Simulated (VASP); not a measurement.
# Ta (P6_3/mmc) in VASP: further runs, part 2 of 2

VASP 6.6.1. The steps go on from the part before.

## (4) Single point, PBEsol

File INCAR:

```
PREC     = Accurate       # precision mode
ENCUT    = 500            # plane-wave cutoff, eV
EDIFF    = 1E-6           # SCF threshold, eV
ISMEAR   = 0              # smearing method
SIGMA    = 0.1            # smearing width, eV
LREAL    = F              # projectors in reciprocal space
LASPH    = T              # aspherical terms in the spheres
NELM     = 120            # most SCF steps
ALGO     = Normal         # electronic algorithm
ISIF     = 2              # what is computed and relaxed
LWAVE    = F              # write WAVECAR
LCHARG   = F              # write CHGCAR
GGA      = PS             # functional
NBANDS   = 18             # bands
GGA_COMPAT= F
```

File KPOINTS:

```
regular mesh
0
Gamma
  9 9 4
```

File POSCAR:

```
Ta
1.0
    2.8594339096      0.0000000000      0.0000000000
   -1.4297169548      2.4763424061      0.0000000000
    0.0000000000      0.0000000000      5.1211447262
Ta
2
Direct
    0.3333333333      0.6666666667      0.2500000000
    0.6666666667      0.3333333333      0.7500000000
```

Potentials or basis: VASP PAW PBE potentials, release 64 (Ta_pv).

The run is started by

```bash
$ cat potpaw_PBE.64/Ta_pv/POTCAR > POTCAR
$ mpirun -np 1 vasp_std > vasp.out
```

OUTCAR:

```text
PREC = Accurate
   ENCUT = 500
   EDIFF = 1E-6
   ISMEAR = 0
   LREAL = F
   LASPH = T
   NELM = 120
   ISIF = 2
   GGA = PS

 ion  position               nearest neighbor table
   1  0.333  0.667  0.250-   2 3.05   2 3.05   2 3.05   2 3.05   2 3.05   2 3.05
   2  0.667  0.333  0.750-   1 3.05   1 3.05   1 3.05   1 3.05   1 3.05   1 3.05

  LATTYP: Found a hexagonal cell.
 ALAT       =     2.8594339096
 C/A-ratio  =     1.7909645364

  Lattice vectors:

 A1 = (   2.8594339096,   0.0000000000,   0.0000000000)
 A2 = (  -1.4297169548,   2.4763424061,   0.0000000000)
 A3 = (   0.0000000000,   0.0000000000,   5.1211447262)

Analysis of symmetry for initial positions (statically):
=====================================================================
 Subroutine PRICEL returns:
 Original cell was already a primitive cell.

 Routine SETGRP: Setting up the symmetry group for a
 hexagonal supercell.

 Subroutine GETGRP returns: Found 24 space group operations
 (whereof 12 operations were pure point group operations)
 out of a pool of 24 trial point group operations.

The static configuration has the point symmetry D_3d.
 The point group associated with its full space group is D_6h.

Analysis of symmetry for dynamics (positions and initial velocities):
=====================================================================
 Subroutine PRICEL returns:
 Original cell was already a primitive cell.

 Routine SETGRP: Setting up the symmetry group for a
 hexagonal supercell.

 Subroutine GETGRP returns: Found 24 space group operations
 (whereof 12 operations were pure point group operations)
 out of a pool of 24 trial point group operations.

The dynamic configuration has the point symmetry D_3d.
 The point group associated with its full space group is D_6h.

 Subroutine INISYM returns: Found 24 space group operations
 (whereof 12 operations are pure point group operations),
 and found     1 'primitive' translations

----------------------------------------------------------------------------------------

                                     Primitive cell

  volume of cell :      36.2625

  direct lattice vectors                    reciprocal lattice vectors
     2.859433910  0.000000000  0.000000000     0.349719571  0.201910688  0.000000000
    -1.429716955  2.476342406  0.000000000     0.000000000  0.403821377  0.000000000
     0.000000000  0.000000000  5.121144726     0.000000000  0.000000000  0.195268842

  length of vectors
     2.859433910  2.859433910  5.121144726     0.403821377  0.403821377  0.195268842

  position of ions in fractional coordinates (direct lattice)
     0.333333333  0.666666667  0.250000000
     0.666666667  0.333333333  0.750000000

  ion indices of the primitive-cell ions
   primitive index   ion index
                 1           1
                 2           2

----------------------------------------------------------------------------------------

 KPOINTS: regular mesh

Automatic generation of k-mesh.
 Grid dimensions read from file:
 generate k-points for:    9    9    4

 Generating k-lattice:

  Cartesian coordinates                     Fractional coordinates (reciprocal lattice)
     0.038857730  0.022434521  0.000000000     0.111111111  0.000000000  0.000000000
     0.000000000  0.044869042  0.000000000     0.000000000  0.111111111  0.000000000
     0.000000000  0.000000000  0.048817210     0.000000000  0.000000000  0.250000000

  Length of vectors
     0.044869042  0.044869042  0.048817210

  Shift w.r.t. Gamma in fractional coordinates (k-lattice)
     0.000000000  0.000000000  0.000000000

 Subroutine IBZKPT returns following result:
 ===========================================

 Found     36 irreducible k-points:

 Following reciprocal coordinates:
            Coordinates               Weight
  0.000000  0.000000  0.000000      1.000000
  0.111111  0.000000  0.000000      6.000000
  0.222222  0.000000  0.000000      6.000000
  0.333333 -0.000000  0.000000      6.000000
  0.444444  0.000000  0.000000      6.000000
  0.111111  0.111111  0.000000      6.000000
[... 16 lines left out ...]
  0.333333  0.222222  0.250000     24.000000
  0.333333  0.333333  0.250000      4.000000
 [... further k-points ...]
   k-points           NKPTS =     36   k-points in BZ     NKDIM =     36   number of bands    NBANDS=     18
   number of dos      NEDOS =    301   number of ions     NIONS =      2
   total plane-waves  NPLWV =  23040
   dimension x,y,z NGX =    24 NGY =   24 NGZ =   40
   dimension x,y,z NGXF=    48 NGYF=   48 NGZF=   80
   ions per type =               2
   NGX,Y,Z   is equivalent  to a cutoff of  13.95, 13.95, 12.99 a.u.
   NGXF,Y,Z  is equivalent  to a cutoff of  27.91, 27.91, 25.97 a.u.
 SYSTEM =  unknown system
   PREC   = accura    normal or accurate (medium, high low for compatibility)
   ISTART =      0    job   : 0-new  1-cont  2-samecut
   ICHARG =      2    charge: 1-file 2-atom 10-const
   ISPIN  =      1    spin polarized calculation?
   LNONCOLLINEAR =      F non collinear calculations
   LSORBIT =      F    spin-orbit coupling
   LASPH  =      T    aspherical Exc in radial PAW
   ENCUT  =  500.0 eV  36.75 Ry    6.06 a.u.   5.21  5.21  9.34*2*pi/ulx,y,z
   NELM   =    120;   NELMIN=  2; NELMDL= -5     # of ELM steps
   EDIFF  = 0.1E-05   stopping-criterion for ELM
   LREAL  =      F    real-space projection
   EDIFFG = 0.1E-04   stopping-criterion for IOM
   NSW    =      0    number of steps for IOM
   IBRION =     -1    ionic relax: 0-MD 1-quasi-New 2-CG
   NFREE  =      0    steps in history (QN), initial steepest desc. (CG)
   ISIF   =      2    stress and relaxation
   ISYM   =      2    0-nonsym 1-usesym 2-fastsym
   POTIM  = 0.5000    time-step for ionic-motion
   TEBEG  =    0.0;   TEEND  =   0.0 temperature during run
   PSTRESS=    0.0 pullay stress
   NELECT =      22.0000    total number of electrons
   NUPDOWN=      -1.0000    fix difference up-down
   EMIN   =  10.00;   EMAX   =-10.00  energy-range for DOS
   EFERMI =   0.00;   METHOD = LEGACY
   ISMEAR =     0;   SIGMA  =   0.10  broadening in eV -4-tet -1-fermi 0-gaus
   EFERMI_NEDOS =   21; number of points for ismear=-14 and -15
   IALGO  =     38    algorithm
   IMIX   =      4    mixing-type and parameters
     AMIX     =   0.40;   BMIX     =  1.00
     AMIX_MAG =   1.60;   BMIX_MAG =  1.00
  volume/ion in A,a.u.               =      18.13       122.36
  Fermi-wavevector in a.u.,A,eV,Ry     =   1.385893  2.618959 26.132712  1.920700
  Thomas-Fermi vector in A             =   2.510260
   LORBIT       =      0    0 simple, 1 ext, 2 COOP (PROOUT), +10 PAW based schemes
   GGA     = PS    functional components
   LHFCALC =     F    Hartree Fock is set to
   AEXX    =    0.0000 exact exchange contribution
   IVDW    =     0    specifies the selected vdW correction
   LEPSILON=     F    determine dielectric tensor
   LRPA    =     F    only Hartree local field effects (RPA)
 non-spin polarized calculation
 Gauss-broadening in eV      SIGMA  =   0.10
  energy-cutoff  :      500.00
  volume of cell :       36.26
 maximum number of plane-waves:       932
 NGX is ok and might be reduce to    24

 number of electron      22.0000001 magnetization

 Free energy of the ion-electron system (eV)
  ---------------------------------------------------
  ext. energy  EPLUGINS =         0.00000000
  ---------------------------------------------------
  free energy    TOTEN  =       -24.52094341 eV

  energy without entropy =      -24.50584264  energy(sigma->0) =      -24.51339303

 E-fermi :   5.6887     XC(G=0): -12.6821

 val. band max:        5.6680193510   @ k =   0.3333  -0.0000   0.0000
 cond. band min:       5.7258691280   @ k =   0.3333   0.1111   0.2500
 fundamental gap:      0.0578497770
 Fermi energy:         5.6887075751

 k-point     1 :       0.0000    0.0000    0.0000
  band No.  band energies     occupation
      1     -28.7972      2.00000
      2     -27.8850      2.00000
      3     -27.7581      2.00000
      4     -27.7581      2.00000
      5     -27.6686      2.00000
      6     -27.6686      2.00000
[... 10 lines left out ...]
     17      11.0481      0.00000
     18      11.0481      0.00000
[... 463 lines left out ...]
 k-point    24 :       0.3333    0.3333    0.2500
  band No.  band energies     occupation
      1     -28.6088      2.00000
      2     -28.5909      2.00000
      3     -28.5909      2.00000
      4     -28.4489      2.00000
      5     -28.0839      2.00000
      6     -28.0839      2.00000
[... 10 lines left out ...]
     17      13.6480      0.00000
     18      13.6480      0.00000

 [... further k-points ...]

------------------------ aborting loop because EDIFF is reached ----------------------------------------

  FORCE on cell =-STRESS in cart. coord.  units (eV):
  Direction    XX          YY          ZZ          XY          YZ          ZX
  --------------------------------------------------------------------------------------
  -------------------------------------------------------------------------------------
  Total       -0.0051815     -0.0051815      0.0387690      0.0000000      0.0000000     -0.0000000
  in kB       -0.2289348     -0.2289348      1.7129222      0.0000000      0.0000000     -0.0000000
  external PRESSURE =       0.4183509 kB  Pullay stress =       0.0000000 kB

 VOLUME and BASIS-vectors are now :
 -----------------------------------------------------------------------------
  energy-cutoff  :      500.00
  volume of cell :       36.26
      direct lattice vectors                 reciprocal lattice vectors
     2.859433910  0.000000000  0.000000000     0.349719571  0.201910688  0.000000000
    -1.429716955  2.476342406  0.000000000     0.000000000  0.403821377  0.000000000
     0.000000000  0.000000000  5.121144726     0.000000000  0.000000000  0.195268842

 POSITION                                       TOTAL-FORCE (eV/Angst)
 -----------------------------------------------------------------------------------
     -0.00000      1.65089      1.28029        -0.000000      0.000000      0.000000
      1.42972      0.82545      3.84086         0.000000      0.000000      0.000000
 -----------------------------------------------------------------------------------
    total drift:                               -0.000000      0.000000     -0.000000

  FREE ENERGIE OF THE ION-ELECTRON SYSTEM (eV)
  ---------------------------------------------------
  free  energy   TOTEN  =       -24.5209434088 eV

  energy  without entropy=      -24.5058426421  energy(sigma->0) =      -24.51339303
```

Wall time 18 s (1 thread of Intel Xeon 8481C, shared host); peak memory 0.16 GiB.

What came out:

```
Free energy            : -24.5209 eV
Pressure               : 0.0 GPa
Band gap on the k mesh : zero (bands 11 and 12 overlap by 2.13 eV)
```

Caveat: the PAW data sets were made with another functional, which shifts forces and pressure a little; spin-orbit coupling is left out, which moves the levels of the heavy elements.

## (5) Summary

```csv
task,cell,k mesh,gap on the mesh (eV),pressure (GPa)
single point,"a = 2.916, b = 2.916, c = 9.841 Å, angles 90.0, 90.0, 120.0°, 4 atoms, atomic positions A",6 × 6 × 2,none,0.1
relaxation of cell and atoms,"relaxed from a = 3.048, b = 3.048, c = 9.832 Å, angles 90.0, 90.0, 120.0°, 4 atoms, atomic positions A",6 × 6 × 2,none,0.0
single point,"a = 2.859, b = 2.859, c = 5.121 Å, angles 90.0, 90.0, 120.0°, 2 atoms, atomic positions B",9 × 9 × 4,none,0.0
```

Alike in all rows: level PBEsol; potentials or basis VASP PAW PBE potentials, release 64 (Ta_pv); no spin polarisation; cutoff (eV) 500; smearing gaussian 0.1 eV.

Caveats: some runs use coarse meshes; the PAW data sets were made with another functional, which shifts forces and pressure a little; spin-orbit coupling is left out, which moves the levels of the heavy elements.

Absolute energies hang on the potentials; compare differences alone.

The gap in the log of VASP goes by the Fermi energy; the results here count the filled bands.